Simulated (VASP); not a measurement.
BN: vibrations by perturbation theory with PBE

The system is BN.

```
B N
1.0
     2.50400    0.00000    0.00000
    -1.25200    2.16853    0.00000
     0.00000    0.00000    6.66100
B N
2 2
Direct
  0.33333 0.66667 0.25000
  0.66667 0.33333 0.75000
  0.66667 0.33333 0.25000
  0.33333 0.66667 0.75000
```

```json
{
  "Program": "VASP 6.6.1",
  "Task": "vibrations by perturbation theory",
  "Functional": "PBE",
  "Potentials or basis": "VASP PAW PBE potentials, release 64 (B, N)",
  "Cutoff": "600 eV",
  "k mesh": "6 × 6 × 2",
  "Occupations": "gaussian, width 0.01 eV",
  "Spin": "no spin polarisation",
  "Dipole correction": "no",
  "Further INCAR settings": "ALGO = Normal; EDIFF = 1e-08; NBANDS = 16; IBRION = 8; NSW = 1"
}
```

```yaml
Highest_phonon_frequency_at_Γ_LO-TO_splitting_left_out: 1358 cm⁻¹
```

Phonon frequencies in cm⁻¹ (negative: imaginary):
```
              q point                                  frequencies
(0.000, 0.000, 0.000)  0 0 0 44 44 117 746 797 1358 1358 1358 1358
```

Wall time 110 s on 1 thread of Intel(R) Xeon(R) Processor (Emerald Rapids), with other jobs on the host, peak memory 0.22 GiB.

Caveat: the k points lie up to 0.48 Å⁻¹ apart; the cell stands under pressure or tension, which shifts response properties.
